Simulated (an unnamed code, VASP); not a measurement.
# Two plane-wave programs on Ni3O

```
CELL_PARAMETERS angstrom
4.23819 0.00000 0.00000
0.00000 4.23819 0.00000
0.00000 0.00000 4.23819
ATOMIC_POSITIONS crystal
Ni 0.00000 0.50000 0.25000
Ni 0.00000 0.50000 0.75000
Ni 0.25000 0.00000 0.50000
Ni 0.75000 0.00000 0.50000
Ni 0.50000 0.75000 0.00000
Ni 0.50000 0.25000 0.00000
O 0.00000 0.00000 0.00000
O 0.50000 0.50000 0.50000
```

Alike in both runs: task relaxation of cell and atoms; functional PBE; k mesh 4 × 4 × 4; occupations gaussian, width 0.1 eV; collinear spin.

```csv
,VASP,unnamed code
version,VASP 6.6.1,unnamed code
potentials or method,"VASP PAW PBE potentials, release 64 (Ni, O)","scalar-relativistic, plane waves, PAW"
plane-wave cutoff (eV),600,420
valence electrons in the cell,72,120
```

The unnamed code gave:

```
gap on the k mesh at the Fermi level, each at its own relaxed structure (eV)  : none
net moment per atom (μB)                                                      : 0.74
size of the moment on the site where the two differ most (μB)                 : 0.94
relaxed volume (Å³/atom)                                                      : 10.75
relaxed length of the cell vector where the two differ most in proportion (Å) : 4.414
```

Problem. Estimate VASP's values.

Solution. gap on the k mesh at the Fermi level, each at its own relaxed structure (eV): none; net moment per atom (μB): 0.74; size of the moment on the site where the two differ most (μB): 0.90; relaxed volume (Å³/atom): 10.74; relaxed length of the cell vector where the two differ most in proportion (Å): 4.413.

Site moments also hang on the region over which each program counts them. A gap of «none» marks a metal or a gap that the smearing closes. VASP's potentials hold 72 valence electrons a cell and the unnamed code's 120, so a difference there can come from the potentials and not from the codes.

The k mesh is coarse, so the values compare programs but aren't converged.

Cost of the runs:

- unnamed code: 103 s of wall time on 1 thread of an Intel Xeon Platinum 8259CL (Skylake/Cascade Lake), started by `dft run input.yaml --threads 1 --pin off --max-ram 2560MiB --backend cpu --events-out ev --progress --plain --runs-dir out`.

Each run was timed once on a shared host, so it is rough. The unnamed code's time covers its whole relaxation, of 7 steps. The unnamed code was a development build. These times show the scale of the cost.
